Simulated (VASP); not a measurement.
# LaAl15N15 (a cell with a defect) in VASP: a series of runs

Runs on LaAl15N15 (a cell with a defect). Level: PBE. Tasks: single point.

All numbers are computed with VASP 6.6.1; they aren't measurements. Logs are shortened: lines on timing, memory, paths and dates and some standing lists are left out, and cuts for length are marked.

### Step 1. The cell of the first run

The cell holds a defect, 31 atoms: a = 6.260 Å, b = 6.260 Å, c = 10.035 Å, α = 90.00°, β = 90.00°, γ = 120.00°.

### Step 2. Single point, PBE

INCAR reads:

```
SYSTEM = LaAl15N15
PREC = Accurate ; ENCUT = 520
EDIFF = 1E-6 ; ISMEAR = -1
SIGMA = 0.01 ; LREAL = Auto
LASPH = .True. ; NELM = 200
ALGO = Normal ; ISIF = 2
LWAVE = .False. ; LCHARG = .False.
GGA = PE ; NBANDS = 86
NELECT = 128.0 ; GGA_COMPAT = .False.
LMAXMIX = 6
```

KPOINTS reads:

```
Automatic mesh
0
Gamma
  1 1 1
  0 0 0
```

POSCAR reads:

```
LaAl15N15
1.0
    6.2595139100      0.0000000600      0.0000000000
   -3.1297570100      5.4208980300      0.0000000000
    0.0000000000      0.0000000000     10.0348065900
Al La N
15 1 15
Direct
    0.3296684987      0.1732164994      0.1722940033
    0.3322945572      0.1365640851      0.7597213690
    0.1589991459      0.3435478735      0.9984268167
    0.3410670520      0.7084684047      0.2380950722
    0.1366919430      0.7926717987      0.5248416053
    0.3369728869      0.6514769251      0.7594706417
    0.1484427356      0.8192697901      0.9918549910
    0.8274447716      0.1770955559      0.2422777139
    0.7311122483      0.3523085927      0.5176858122
    0.8368602354      0.1449407359      0.7517788143
    0.6752689101      0.3394871015      0.9939134263
    0.8253613508      0.6723432041      0.2448035224
    0.6768614741      0.8646098734      0.5032680954
    0.8172555005      0.6536798758      0.7557722146
    0.6674347135      0.8372160728      1.0011567149
    0.2484013343      0.3473738068      0.4541898201
    0.1735222472      0.3564263668      0.1963515672
    0.3282123966      0.1654310735      0.9611769707
    0.1507715935      0.2395575389      0.6659265368
    0.3638992408      0.7625692192      0.4306630089
    0.1497956735      0.8398482993      0.1823031648
    0.3320941124      0.6673095417      0.9468648862
    0.1538557496      0.7953001453      0.7115496383
    0.8387478655      0.1769581247      0.4312571410
    0.6642120913      0.3416446777      0.1867785874
    0.8354796053      0.1696550912      0.9405849445
    0.6651887735      0.3182181164      0.6984746479
    0.8165628490      0.6597382816      0.4488204092
    0.6707133921      0.8480993249      0.1913240662
    0.8202763955      0.6633072474      0.9410314903
    0.6522382422      0.8182061231      0.6933209861
```

Potentials or basis: VASP PAW PBE potentials, release 64 (Al, La, N).

The run is started by

```
cat potpaw_PBE.64/Al/POTCAR potpaw_PBE.64/La/POTCAR potpaw_PBE.64/N/POTCAR > POTCAR
mpirun -np 1 vasp_gam > vasp.out
```

OUTCAR:

```text
SYSTEM = LaAl15N15
   PREC = Accurate
   ENCUT = 520
   EDIFF = 1E-6
   ISMEAR = -1
   LREAL = Auto
   LASPH = .True.
   NELM = 200
   ISIF = 2
   GGA = PE
   NELECT = 128.0

 ion  position               nearest neighbor table
   1  0.330  0.173  0.172-  21 1.81  25 1.82  17 1.86  18 2.12   3 2.54  11 2.59   7 2.64   4 3.02
                            16 3.16   8 3.18  12 3.20  12 3.23   8 3.23
   2  0.332  0.137  0.760-  19 1.82  27 1.91  23 1.91  18 2.03   7 2.90  11 3.00   5 3.01   6 3.05
                            14 3.13  10 3.13  10 3.13  14 3.14   3 3.16   6 3.21   9 3.25  16 3.48
   3  0.159  0.344  0.998-  22 1.83  26 1.85  18 1.92  17 1.99   1 2.54   6 2.93   7 3.01  11 3.02
                             8 3.04  10 3.04   4 3.11  15 3.12  15 3.14   2 3.16  11 3.24   7 3.25
   4  0.341  0.708  0.238-  21 1.85  29 1.85  17 1.95  20 1.95  15 2.97  16 2.97   7 2.98   8 2.99
                             1 3.02   3 3.11  12 3.12  12 3.15  13 3.22   8 3.27   5 3.30
   5  0.137  0.793  0.525-  20 1.79  23 1.88  28 1.90   9 2.66  14 2.90   6 3.00   2 3.01  13 3.14
                            13 3.19  16 3.26  16 3.27  12 3.29   4 3.30
   6  0.337  0.651  0.759-  31 1.83  23 1.84  22 1.88  19 2.43   3 2.93  14 3.00   5 3.00  15 3.02
                             7 3.03   2 3.05  10 3.11  10 3.15  13 3.17   2 3.21  14 3.26  16 3.50
   7  0.148  0.819  0.992-  30 1.85  22 1.88  18 1.90  21 1.92   1 2.64   2 2.90  14 2.97   4 2.98
                            11 2.98   3 3.01   6 3.03  15 3.07  12 3.09  15 3.20   3 3.25  11 3.28
   8  0.827  0.177  0.242-  29 1.86  25 1.86  24 1.90  17 1.93   4 2.99  11 3.02   3 3.04  15 3.04
                            12 3.11  13 3.12  16 3.13   9 3.14  12 3.15   1 3.18   1 3.23   4 3.27
   9  0.731  0.352  0.518-  24 1.77  27 1.85  28 1.85   5 2.66  13 2.90  10 2.92  14 2.92  16 3.07
                             8 3.14   2 3.25  12 3.27  16 3.32
  10  0.837  0.145  0.752-  31 1.87  26 1.90  27 1.94  19 1.95   9 2.92  13 2.92  15 3.01  14 3.02
                             3 3.04  11 3.11   6 3.11   2 3.13   2 3.13   6 3.15  14 3.25
  11  0.675  0.339  0.994-  30 1.84  26 1.87  18 1.91  25 1.94   1 2.59  14 2.94   7 2.98   2 3.00
                             3 3.02   8 3.02  12 3.10  10 3.11  15 3.12  15 3.14   3 3.24   7 3.28
  12  0.825  0.672  0.245-  21 1.87  29 1.87  25 1.89  28 2.05  15 3.01   7 3.09  11 3.10   8 3.11
                             4 3.12   4 3.15   8 3.15  13 3.19   1 3.20   1 3.23   9 3.27   5 3.29
  13  0.677  0.865  0.503-  24 1.84  20 1.88  31 1.92  28 1.96   9 2.90  10 2.92  16 3.04   8 3.12
                             5 3.14   6 3.17  14 3.18  12 3.19   5 3.19   4 3.22  16 3.37
  14  0.817  0.654  0.756-  30 1.86  23 1.89  31 1.89  27 1.91   5 2.90   9 2.92  11 2.94   7 2.97
                             6 3.00  10 3.02  15 3.06   2 3.13   2 3.14  13 3.18  10 3.25   6 3.26
  15  0.667  0.837  0.001-  30 1.87  22 1.90  26 1.90  29 1.91   4 2.97  12 3.01  10 3.01   6 3.02
                             8 3.04  14 3.06   7 3.07  11 3.12   3 3.12   3 3.14  11 3.14   7 3.20
  16  0.248  0.347  0.454-  19 2.22  24 2.24  20 2.34  17 2.64   4 2.97  13 3.04   9 3.07   8 3.13
                             1 3.16   5 3.26   5 3.27   9 3.32  13 3.37   2 3.48   6 3.50
  17  0.174  0.356  0.196-   1 1.86   8 1.93   4 1.95   3 1.99  16 2.64
  18  0.328  0.165  0.961-   7 1.90  11 1.91   3 1.92   2 2.03   1 2.12
  19  0.151  0.240  0.666-   2 1.82  10 1.95  16 2.22   6 2.43
  20  0.364  0.763  0.431-   5 1.79  13 1.88   4 1.95  16 2.34
  21  0.150  0.840  0.182-   1 1.81   4 1.85  12 1.87   7 1.92
  22  0.332  0.667  0.947-   3 1.83   7 1.88   6 1.88  15 1.90
  23  0.154  0.795  0.712-   6 1.84   5 1.88  14 1.89   2 1.91
[... 204 lines left out ...]
   GGA     = PE    functional components
   LHFCALC =     F    Hartree Fock is set to
   AEXX    =    0.0000 exact exchange contribution
   IVDW    =     0    specifies the selected vdW correction
   LEPSILON=     F    determine dielectric tensor
   LRPA    =     F    only Hartree local field effects (RPA)
 non-spin polarized calculation
  energy-cutoff  :      520.00
  volume of cell :      340.50
 maximum number of plane-waves:      4582
 NGX is ok and might be reduce to    48
   NGX = 23   NGY = 23   NGZ = 37

 number of electron     128.0000001 magnetization

 Free energy of the ion-electron system (eV)
  ---------------------------------------------------
  ext. energy  EPLUGINS =         0.00000000
  ---------------------------------------------------
  free energy    TOTEN  =      -238.99364325 eV

  energy without entropy =     -238.99364325  energy(sigma->0) =     -238.99364325

 E-fermi :   6.9661     XC(G=0): -10.7058

 val. band max:        6.6622492350   @ k =   0.0000   0.0000   0.0000
 cond. band min:       8.1042943732   @ k =   0.0000   0.0000   0.0000
 fundamental gap:      1.4420451381
 Fermi energy:         6.9661298123

 k-point     1 :       0.0000    0.0000    0.0000
  band No.  band energies     occupation
      1     -23.4259      2.00000
      2      -8.7431      2.00000
      3      -8.6843      2.00000
      4      -8.5062      2.00000
      5      -8.2943      2.00000
      6      -7.6002      2.00000
[... 68 lines left out ...]
     75      11.6369      0.00000
     76      11.7332      0.00000
 [bands above 76 left out]

------------------------ aborting loop because EDIFF is reached ----------------------------------------

  FORCE on cell =-STRESS in cart. coord.  units (eV):
  Direction    XX          YY          ZZ          XY          YZ          ZX
  --------------------------------------------------------------------------------------
  -------------------------------------------------------------------------------------
  Total       -1.9898818      0.6031815    -31.8325547      1.4102512     -9.5665622      5.2421535
  in kB       -9.3630428      2.8381655   -149.7825504      6.6356917    -45.0137946     24.6660415
  external PRESSURE =     -52.1024759 kB  Pullay stress =       0.0000000 kB

 VOLUME and BASIS-vectors are now :
 -----------------------------------------------------------------------------
  energy-cutoff  :      520.00
  volume of cell :      340.50
      direct lattice vectors                 reciprocal lattice vectors
     6.259513910  0.000000060  0.000000000     0.159756813  0.092235641  0.000000000
    -3.129757010  5.420898030  0.000000000    -0.000000002  0.184471279  0.000000000
     0.000000000  0.000000000 10.034806590     0.000000000  0.000000000  0.099653141

 POSITION                                       TOTAL-FORCE (eV/Angst)
 -----------------------------------------------------------------------------------
      1.52144      0.93899      1.72894         0.022807     -0.011915     -0.211039
      1.65259      0.74030      7.62366        -0.021790     -0.003656      0.032447
     -0.07996      1.86234     10.01902        -0.023257     -0.063108     -0.061295
     -0.08242      3.84053      2.38924         0.019204     -0.091976     -0.027025
     -1.62525      4.29699      5.26668         0.185890     -0.290589      0.074708
      0.07032      3.53159      7.62114        -0.023828     -0.257273     -0.252401
[... 23 lines left out ...]
      3.05854      3.59572      9.44307         0.032817     -0.012025     -0.039930
      1.52191      4.43541      6.95734        -0.068513     -0.100917     -0.047949
 -----------------------------------------------------------------------------------
    total drift:                                0.015501      0.001685     -0.003825

  FREE ENERGIE OF THE ION-ELECTRON SYSTEM (eV)
  ---------------------------------------------------
  free  energy   TOTEN  =      -238.9936432545 eV

  energy  without entropy=     -238.9936432545  energy(sigma->0) =     -238.99364325
```

OSZICAR:

```text
N       E                     dE             d eps       ncg     rms          rms(c)
DAV:   1     0.150204049742E+04    0.15020E+04   -0.58337E+04   200   0.173E+03
DAV:   2     0.540584234046E+02   -0.14480E+04   -0.12863E+04   220   0.446E+02
DAV:   3    -0.253037933831E+03   -0.30710E+03   -0.28928E+03   242   0.179E+02
DAV:   4    -0.278162777081E+03   -0.25125E+02   -0.24906E+02   264   0.561E+01
DAV:   5    -0.278697844328E+03   -0.53507E+00   -0.53256E+00   272   0.765E+00    0.351E+01
DAV:   6    -0.238978304151E+03    0.39720E+02   -0.17196E+02   232   0.378E+01    0.127E+01
DAV:   7    -0.239132554101E+03   -0.15425E+00   -0.10497E+01   264   0.150E+01    0.884E+00
DAV:   8    -0.239007722760E+03    0.12483E+00   -0.11881E+00   264   0.514E+00    0.262E+00
DAV:   9    -0.238986093933E+03    0.21629E-01   -0.26920E-01   256   0.223E+00    0.750E-01
DAV:  10    -0.238990607567E+03   -0.45136E-02   -0.50217E-02   232   0.900E-01    0.462E-01
DAV:  11    -0.238992600979E+03   -0.19934E-02   -0.81604E-03   272   0.422E-01    0.263E-01
DAV:  12    -0.238993412610E+03   -0.81163E-03   -0.21819E-03   304   0.207E-01    0.883E-02
DAV:  13    -0.238993622446E+03   -0.20984E-03   -0.51763E-04   240   0.938E-02    0.310E-02
DAV:  14    -0.238993634606E+03   -0.12159E-04   -0.12361E-04   264   0.433E-02    0.174E-02
DAV:  15    -0.238993642641E+03   -0.80347E-05   -0.27097E-05   208   0.210E-02    0.119E-02
DAV:  16    -0.238993643255E+03   -0.61394E-06   -0.59444E-06   248   0.125E-02
   1 F= -.23899364E+03 E0= -.23899364E+03  d E =-.398653E-13
```

stdout:

```text
POSCAR found type information on POSCAR AlLaN
 POSCAR found :  3 types and      31 ions
 scaLAPACK will be used
 LDA part: xc-table for (Slater+PW92), standard interpolation
 POSCAR, INCAR and KPOINTS ok, starting setup
 FFT: planning ... GRIDC
 FFT: planning ... GRID_SOFT
 FFT: planning ... GRID
 WAVECAR not read
 entering main loop
 the old and the new charge density differ
 old charge density:   131.00000 new  128.00000
    0.351E+01
```

Wall time 85 s (1 thread of Intel Xeon 8481C, shared host); peak memory 0.43 GiB.

What came out:

```
Free energy   : -238.9936 eV
Largest force : 2.440 eV/Å
```

Forces on the atoms (eV/Å):
```
Al   0.023 -0.012 -0.211
Al  -0.022 -0.004  0.032
Al  -0.023 -0.063 -0.061
Al   0.019 -0.092 -0.027
Al   0.186 -0.291  0.075
Al  -0.024 -0.257 -0.252
Al   0.052 -0.035 -0.068
Al   0.006 -0.037 -0.050
Al   0.167  0.062  0.014
Al   0.218 -0.063 -0.191
Al   0.049 -0.014 -0.043
Al   0.030  0.022 -0.075
Al  -0.093 -0.082  0.029
Al   0.014  0.018 -0.061
Al  -0.036 -0.035 -0.138
La   0.136 -0.313 -0.103
N   -0.003 -0.061 -0.059
N    0.046 -0.022  0.121
N   -1.069  1.571  1.532
N    0.071 -0.235 -0.022
N    0.048 -0.035 -0.017
N   -0.005 -0.113 -0.185
N    0.016  0.226  0.030
N    0.071 -0.080 -0.031
N    0.020  0.029  0.037
N   -0.023 -0.037 -0.092
N    0.025 -0.041 -0.049
N    0.154  0.144  0.022
N   -0.017 -0.035 -0.068
N    0.033 -0.012 -0.040
N   -0.069 -0.101 -0.048
```

Caveat: the k points lie up to 1.16 Å⁻¹ apart, too coarse for converged energies, forces and pressures; the cell carries a net charge on a neutralising background, which shifts energy and pressure; the cell is charged against a uniform background, so pressure and absolute levels hang on convention; spin-orbit coupling is left out, which moves the levels of the heavy elements.

### Step 3. Single point, PBE

INCAR reads:

```
SYSTEM = LaAl15N15
PREC = Accurate
ENCUT = 520
EDIFF = 1E-6
ISMEAR = -1
SIGMA = 0.01
LREAL = Auto
LASPH = .True.
NELM = 200
ALGO = Normal
ISIF = 2
LWAVE = .False.
LCHARG = .False.
GGA = PE
NELECT = 128.0
NBANDS = 86
GGA_COMPAT = .False.
LMAXMIX = 6
```

KPOINTS is that of step 2.

POSCAR reads:

```
LaAl15N15
1.0
    6.2595139100      0.0000000600      0.0000000000
   -3.1297570100      5.4208980300      0.0000000000
    0.0000000000      0.0000000000     10.0348065900
Al La N
15 1 15
Direct
    0.3296482745      0.1744218347      0.1794873657
    0.3358897804      0.1362501150      0.7556301093
    0.1650474022      0.3489416292      0.9986867121
    0.3455379835      0.7162296649      0.2370651570
    0.1363521182      0.8174909337      0.5188799558
    0.3511216438      0.6738455434      0.7685395758
    0.1479612740      0.8231459006      0.9924972555
    0.8296045531      0.1796156181      0.2424157335
    0.7173566651      0.3473116348      0.5148151042
    0.8248040299      0.1502280519      0.7579479417
    0.6735882162      0.3408075469      0.9929922326
    0.8238570544      0.6706113877      0.2456340317
    0.6888716427      0.8717557372      0.4996075365
    0.8175996160      0.6525983207      0.7560236395
    0.6730885508      0.8399748408      1.0048871306
    0.2522453852      0.3745969715      0.4558495432
    0.1778429714      0.3617819370      0.1967672204
    0.3272159611      0.1672538342      0.9529243951
    0.1643602365      0.1063578372      0.5929172572
    0.3706205828      0.7821117376      0.4290271030
    0.1487598031      0.8420542069      0.1809119073
    0.3390132553      0.6773283613      0.9532322237
    0.1442120533      0.7759328746      0.7079122987
    0.8397828989      0.1840324138      0.4299013600
    0.6634039382      0.3396219501      0.1828607242
    0.8402731899      0.1729641370      0.9427752209
    0.6665858543      0.3219088333      0.6989619518
    0.7997611238      0.6477563187      0.4449078276
    0.6752907541      0.8513810690      0.1919762960
    0.8202348333      0.6645839731      0.9406076655
    0.6636381929      0.8268576416      0.6929526681
```

Potentials or basis: VASP PAW PBE potentials, release 64 (Al, La, N).

The run is started by

```
cat potpaw_PBE.64/Al/POTCAR potpaw_PBE.64/La/POTCAR potpaw_PBE.64/N/POTCAR > POTCAR
mpirun -np 1 vasp_gam > vasp.out
```

OUTCAR:

```text
SYSTEM = LaAl15N15
   PREC = Accurate
   ENCUT = 520
   EDIFF = 1E-6
   ISMEAR = -1
   LREAL = Auto
   LASPH = .True.
   NELM = 200
   ISIF = 2
   GGA = PE
   NELECT = 128.0

 ion  position               nearest neighbor table
   1  0.330  0.174  0.179-  21 1.80  25 1.81  17 1.85  18 2.27   3 2.58  11 2.64   7 2.67   4 2.98
                            12 3.17   8 3.18  16 3.18   8 3.21  12 3.23
   2  0.336  0.136  0.756-  27 1.88  19 1.91  18 1.99  23 2.01   7 2.93   6 2.95   5 2.95  11 3.01
                            10 3.02  14 3.13  14 3.14   9 3.18   3 3.21  10 3.24   6 3.32  16 3.51
   3  0.165  0.349  0.999-  22 1.84  26 1.85  18 1.92  17 1.99   1 2.58   6 2.91   7 3.02  10 3.04
[... 355 lines left out ...]
  in kB       -7.0953294     26.4519193   -123.1690644     -4.6877141    -41.8063366     28.4837321
  external PRESSURE =     -34.6041581 kB  Pullay stress =       0.0000000 kB

 VOLUME and BASIS-vectors are now :
 -----------------------------------------------------------------------------
  energy-cutoff  :      520.00
  volume of cell :      340.50
      direct lattice vectors                 reciprocal lattice vectors
     6.259513910  0.000000060  0.000000000     0.159756813  0.092235641  0.000000000
    -3.129757010  5.420898030  0.000000000    -0.000000002  0.184471279  0.000000000
     0.000000000  0.000000000 10.034806590     0.000000000  0.000000000  0.099653141

 POSITION                                       TOTAL-FORCE (eV/Angst)
 -----------------------------------------------------------------------------------
      1.51754      0.94552      1.80112        -0.023579     -0.009515      0.011664
      1.67608      0.73860      7.58260         0.014588     -0.009828     -0.006416
     -0.05899      1.89158     10.02163         0.010887     -0.003357     -0.002795
     -0.07873      3.88261      2.37890         0.001168     -0.008297      0.009072
     -1.70505      4.43154      5.20686         0.026781      0.003354     -0.021446
      0.08888      3.65285      7.71215        -0.012752      0.012662      0.007935
[... 23 lines left out ...]
      3.05428      3.60264      9.43882        -0.003547     -0.007033     -0.001801
      1.56619      4.48231      6.95365         0.010507      0.001590      0.000593
 -----------------------------------------------------------------------------------
    total drift:                                0.009226      0.021934      0.002631

  FREE ENERGIE OF THE ION-ELECTRON SYSTEM (eV)
  ---------------------------------------------------
  free  energy   TOTEN  =      -237.6405614699 eV

  energy  without entropy=     -237.6405614699  energy(sigma->0) =     -237.64056147
```

stdout:

```text
POSCAR found type information on POSCAR AlLaN
 POSCAR found :  3 types and      31 ions
 scaLAPACK will be used
 LDA part: xc-table for (Slater+PW92), standard interpolation
 POSCAR, INCAR and KPOINTS ok, starting setup
 FFT: planning ... GRIDC
 FFT: planning ... GRID_SOFT
 FFT: planning ... GRID
 WAVECAR not read
 entering main loop
 the old and the new charge density differ
 old charge density:   131.00000 new  128.00000
    0.359E+01
```

Wall time 2.8 min (1 thread of Intel Xeon 8481C, shared host); peak memory 0.43 GiB.

What came out:

* Free energy: -237.6406 eV
* Largest force: 0.079 eV/Å

Forces in eV/Å, atoms in the order of the input:
```
Al  -0.024 -0.010  0.012
Al   0.015 -0.010 -0.006
Al   0.011 -0.003 -0.003
Al   0.001 -0.008  0.009
Al   0.027  0.003 -0.021
Al  -0.013  0.013  0.008
Al   0.008  0.004  0.005
Al  -0.001 -0.005  0.000
Al  -0.003 -0.011  0.037
Al  -0.001 -0.008 -0.016
Al  -0.003  0.000 -0.009
Al  -0.002  0.000 -0.004
Al  -0.010 -0.012  0.008
Al   0.005  0.025 -0.008
Al   0.006  0.005 -0.008
La  -0.008  0.013 -0.063
N   -0.002  0.002 -0.006
N   -0.010 -0.007 -0.019
N   -0.028 -0.008  0.073
N    0.002  0.005 -0.001
N    0.007 -0.015  0.006
N    0.006  0.002  0.005
N    0.007 -0.036 -0.028
N    0.002  0.017 -0.024
N   -0.008  0.003  0.008
N   -0.005  0.007  0.037
N   -0.005  0.015  0.014
N    0.001  0.017 -0.004
N    0.017  0.009  0.000
N   -0.004 -0.007 -0.002
N    0.011  0.002  0.001
```

Levels at points of the mesh, in eV from the Fermi level:
| k point | band 60 | band 61 | band 62 | band 63 | band 64 | band 65 | band 66 | band 67 | band 68 | band 69 |
| --- | --- | --- | --- | --- | --- | --- | --- | --- | --- | --- |
| (0.00, 0.00, 0.00) | -1.51 | -1.41 | -1.27 | -1.17 | -0.29 | 0.30 | 1.91 | 2.52 | 2.81 | 3.12 |

Caveat: the k points lie up to 1.16 Å⁻¹ apart, too coarse for converged energies, forces and pressures; the cell carries a net charge on a neutralising background, which shifts energy and pressure; the cell is charged against a uniform background, so pressure and absolute levels hang on convention; spin-orbit coupling is left out, which moves the levels of the heavy elements.
